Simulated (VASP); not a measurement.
A run of VASP 6.6.1 is set up as follows.

INCAR

```
SYSTEM = CaF2
PREC = Accurate ; ENCUT = 600
EDIFF = 1E-6 ; ISMEAR = 0
SIGMA = 0.02 ; LREAL = .False.
LASPH = .True. ; NELM = 120
ALGO = Normal ; ISIF = 2
LWAVE = .False. ; LCHARG = .False.
NBANDS = 19 ; GGA_COMPAT = .False.
```

File KPOINTS:

```
Automatic mesh
0
Gamma
  6 6 6
  0 0 0
```

The input POSCAR:

```
CaF2
1.0
   -0.1365500000      2.6627250000      2.6627250000
    2.6627250000     -0.1365500000      2.6627250000
    2.6627250000      2.6627250000     -0.1365500000
Ca F
1 2
Direct
    0.0000000000      0.0000000000      0.0000000000
    0.2500000000      0.2500000000      0.2500000000
    0.7500000000      0.7500000000      0.7500000000
```

Potentials or basis: VASP PAW LDA potentials, release 64 (Ca_sv, F).

Command:

```bash
$ cat potpaw_LDA.64/Ca_sv/POTCAR potpaw_LDA.64/F/POTCAR > POTCAR
$ mpirun -np 1 vasp_std > vasp.out
```

(1) Estimate the band gap on the k mesh.

(2) Estimate the largest force.

(3) What does it give for the pressure?

Answers

(1) 6.92 eV (least direct gap 7.16 eV).

(2) 0.273 eV/Å.

(3) -5.3 GPa.

Caveat: the cell stands under tension.

Run time: the LDA single point behind this (3 atoms in its input) took 47 s of wall time on one MPI rank of Intel Xeon 8259CL. The host was shared, so the time is rough.
